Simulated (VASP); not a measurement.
# ZnS (F-43m) in VASP: single point with PBE+D3(BJ)

Aim: the single point of ZnS with PBE+D3(BJ).

Program: VASP 6.6.1. These are calculated values, not measurements. Logs are shortened: lines on timing, memory, paths and dates and some standing lists are left out, and cuts for length are marked.

### Step 1. The cell of the first run

It takes space group F-43m (No. 216, cubic). Conventional cell: a = 5.376 Å, b = 5.376 Å, c = 5.376 Å, α = 90.00°, β = 90.00°, γ = 90.00°. Within 3.1 Å of Zn (site symmetry -43m) lie 4 S at 2.33 Å. S (site symmetry -43m) has 4 Zn at 2.33 Å within 3.1 Å.

### Step 2. Single point, PBE+D3(BJ)

The input, INCAR:

```
  PREC = Accurate
  ENCUT = 500
  EDIFF = 1E-6
  ISMEAR = 0
  SIGMA = 0.02
  LREAL = False
  LASPH = True
  NELM = 120
  ALGO = Normal
  ISIF = 2
  LWAVE = False
  LCHARG = False
  GGA = PE
  IVDW = 12
  NBANDS = 16
  GGA_COMPAT = False
```

The input, KPOINTS:

```
Automatic mesh
0
Gamma
  10 10 10
```

The input, POSCAR:

```
ZnS
1.0
    0.0000000000      2.6878829246      2.6878829246
    2.6878829246      0.0000000000      2.6878829246
    2.6878829246      2.6878829246      0.0000000000
Zn S
1 1
Direct
    0.0000000000      0.0000000000      0.0000000000
    0.2500000000      0.2500000000      0.2500000000
```

Potentials or basis: VASP PAW PBE potentials, release 64 (Zn, S).

Run with:

```
cat potpaw_PBE.64/Zn/POTCAR potpaw_PBE.64/S/POTCAR > POTCAR
mpirun -np 1 vasp_std > vasp.out
```

OUTCAR:

```text
PREC = Accurate
   ENCUT = 500
   EDIFF = 1E-6
   ISMEAR = 0
   LREAL = False
   LASPH = True
   NELM = 120
   ISIF = 2
   GGA = PE
   IVDW = 12
 IVDW          = 12

 ion  position               nearest neighbor table
   1  0.000  0.000  0.000-   2 2.33   2 2.33   2 2.33   2 2.33
   2  0.250  0.250  0.250-   1 2.33   1 2.33   1 2.33   1 2.33

  LATTYP: Found a face centered cubic cell.
 ALAT       =     5.3757658492

  Lattice vectors:

 A1 = (   0.0000000000,   2.6878829246,   2.6878829246)
 A2 = (   2.6878829246,   0.0000000000,   2.6878829246)
 A3 = (   2.6878829246,   2.6878829246,   0.0000000000)

Analysis of symmetry for initial positions (statically):
=====================================================================
 Subroutine PRICEL returns:
 Original cell was already a primitive cell.

 Routine SETGRP: Setting up the symmetry group for a
 face centered cubic supercell.

 Subroutine GETGRP returns: Found 24 space group operations
 (whereof 24 operations were pure point group operations)
 out of a pool of 48 trial point group operations.

The static configuration has the point symmetry T_d .

Analysis of symmetry for dynamics (positions and initial velocities):
=====================================================================
 Subroutine PRICEL returns:
 Original cell was already a primitive cell.

 Routine SETGRP: Setting up the symmetry group for a
 face centered cubic supercell.

 Subroutine GETGRP returns: Found 24 space group operations
 (whereof 24 operations were pure point group operations)
 out of a pool of 48 trial point group operations.

The dynamic configuration has the point symmetry T_d .

 Subroutine INISYM returns: Found 24 space group operations
 (whereof 24 operations are pure point group operations),
 and found     1 'primitive' translations

----------------------------------------------------------------------------------------

                                     Primitive cell

  volume of cell :      38.8384

  direct lattice vectors                    reciprocal lattice vectors
     0.000000000  2.687882925  2.687882925    -0.186020007  0.186020007  0.186020007
     2.687882925  0.000000000  2.687882925     0.186020007 -0.186020007  0.186020007
     2.687882925  2.687882925  0.000000000     0.186020007  0.186020007 -0.186020007

  length of vectors
     3.801240486  3.801240486  3.801240486     0.322196103  0.322196103  0.322196103

  position of ions in fractional coordinates (direct lattice)
     0.000000000  0.000000000  0.000000000
[... 78 lines left out ...]
   EDIFF  = 0.1E-05   stopping-criterion for ELM
   LREAL  =      F    real-space projection
   EDIFFG = 0.1E-04   stopping-criterion for IOM
   NSW    =      0    number of steps for IOM
   IBRION =     -1    ionic relax: 0-MD 1-quasi-New 2-CG
   NFREE  =      0    steps in history (QN), initial steepest desc. (CG)
   ISIF   =      2    stress and relaxation
   ISYM   =      2    0-nonsym 1-usesym 2-fastsym
   POTIM  = 0.5000    time-step for ionic-motion
   TEBEG  =    0.0;   TEEND  =   0.0 temperature during run
   PSTRESS=    0.0 pullay stress
   NELECT =      18.0000    total number of electrons
   NUPDOWN=      -1.0000    fix difference up-down
   EMIN   =  10.00;   EMAX   =-10.00  energy-range for DOS
   EFERMI =   0.00;   METHOD = LEGACY
   ISMEAR =     0;   SIGMA  =   0.02  broadening in eV -4-tet -1-fermi 0-gaus
   EFERMI_NEDOS =   21; number of points for ismear=-14 and -15
   IALGO  =     38    algorithm
   IMIX   =      4    mixing-type and parameters
     AMIX     =   0.40;   BMIX     =  1.00
     AMIX_MAG =   1.60;   BMIX_MAG =  1.00
  volume/ion in A,a.u.               =      19.42       131.05
  Fermi-wavevector in a.u.,A,eV,Ry     =   1.266909  2.394110 21.838135  1.605058
  Thomas-Fermi vector in A             =   2.400085
   LORBIT       =      0    0 simple, 1 ext, 2 COOP (PROOUT), +10 PAW based schemes
   GGA     = PE    functional components
   LHFCALC =     F    Hartree Fock is set to
   AEXX    =    0.0000 exact exchange contribution
   IVDW    =    12    specifies the selected vdW correction
   LEPSILON=     F    determine dielectric tensor
   LRPA    =     F    only Hartree local field effects (RPA)
 non-spin polarized calculation
 Gauss-broadening in eV      SIGMA  =   0.02
  energy-cutoff  :      500.00
  volume of cell :       38.84
 maximum number of plane-waves:       998
   NGX = 13   NGY = 13   NGZ = 13

 number of electron      18.0000010 magnetization

 Free energy of the ion-electron system (eV)
  ---------------------------------------------------
  ext. energy  EPLUGINS =         0.00000000
  ---------------------------------------------------
  free energy    TOTEN  =        -6.83786898 eV

  energy without entropy =       -6.83786898  energy(sigma->0) =       -6.83786898

 E-fermi :   2.3902     XC(G=0):  -9.7046

 val. band max:        2.2545963265   @ k =   0.0000   0.0000   0.0000
 cond. band min:       4.4380672779   @ k =   0.0000   0.0000   0.0000
 fundamental gap:      2.1834709515
 Fermi energy:         2.3902210727

 k-point     1 :       0.0000    0.0000    0.0000
  band No.  band energies     occupation
      1     -10.9967      2.00000
      2      -4.1482      2.00000
      3      -4.1482      2.00000
      4      -4.1482      2.00000
      5      -3.6312      2.00000
      6      -3.6312      2.00000
[... 433 lines left out ...]
      3      -3.8943      2.00000
      4      -3.8853      2.00000
      5      -3.6077      2.00000
      6      -3.5716      2.00000
[... 8 lines left out ...]
     15      15.6566      0.00000
     16      18.2189      0.00000

 [... further k-points ...]

------------------------ aborting loop because EDIFF is reached ----------------------------------------

 Edisp (eV)   -0.62714

 E8    (eV) :    -0.2468

  FORCE on cell =-STRESS in cart. coord.  units (eV):
  Direction    XX          YY          ZZ          XY          YZ          ZX
  --------------------------------------------------------------------------------------
  -------------------------------------------------------------------------------------
  Total       0.03925     0.03925     0.03925     0.00000    -0.00000     0.00000
  in kB       1.61919     1.61919     1.61919     0.00000    -0.00000     0.00000
  external pressure =        1.62 kB  Pullay stress =        0.00 kB

 VOLUME and BASIS-vectors are now :
 -----------------------------------------------------------------------------
  energy-cutoff  :      500.00
  volume of cell :       38.84
      direct lattice vectors                 reciprocal lattice vectors
     0.000000000  2.687882925  2.687882925    -0.186020007  0.186020007  0.186020007
     2.687882925  0.000000000  2.687882925     0.186020007 -0.186020007  0.186020007
     2.687882925  2.687882925  0.000000000     0.186020007  0.186020007 -0.186020007

 POSITION                                       TOTAL-FORCE (eV/Angst)
 -----------------------------------------------------------------------------------
      0.00000      0.00000      0.00000        -0.000000     -0.000000     -0.000000
      1.34394      1.34394      1.34394         0.000000      0.000000      0.000000
 -----------------------------------------------------------------------------------
    total drift:                                0.000001      0.000001      0.000001

  FREE ENERGIE OF THE ION-ELECTRON SYSTEM (eV)
  ---------------------------------------------------
  free  energy   TOTEN  =        -7.4650131382 eV

  energy  without entropy=       -7.4650131382  energy(sigma->0) =       -7.46501314
```

stdout:

```text
POSCAR found type information on POSCAR ZnS
 POSCAR found :  2 types and       2 ions
 scaLAPACK will be used
 LDA part: xc-table for (Slater+PW92), standard interpolation
 POSCAR, INCAR and KPOINTS ok, starting setup
 FFT: planning ... GRIDC
 FFT: planning ... GRID_SOFT
 FFT: planning ... GRID
 WAVECAR not read
 entering main loop
```

It took 36 s on 1 thread of Intel Xeon 8481C, shared host; peak memory 0.18 GiB.

Results:

```yaml
Free_energy: -7.4650 eV
Pressure: 0.2 GPa
Band_gap_on_the_k_mesh: 2.18 eV
Dispersion_energy_per_atom: -0.314 eV
```
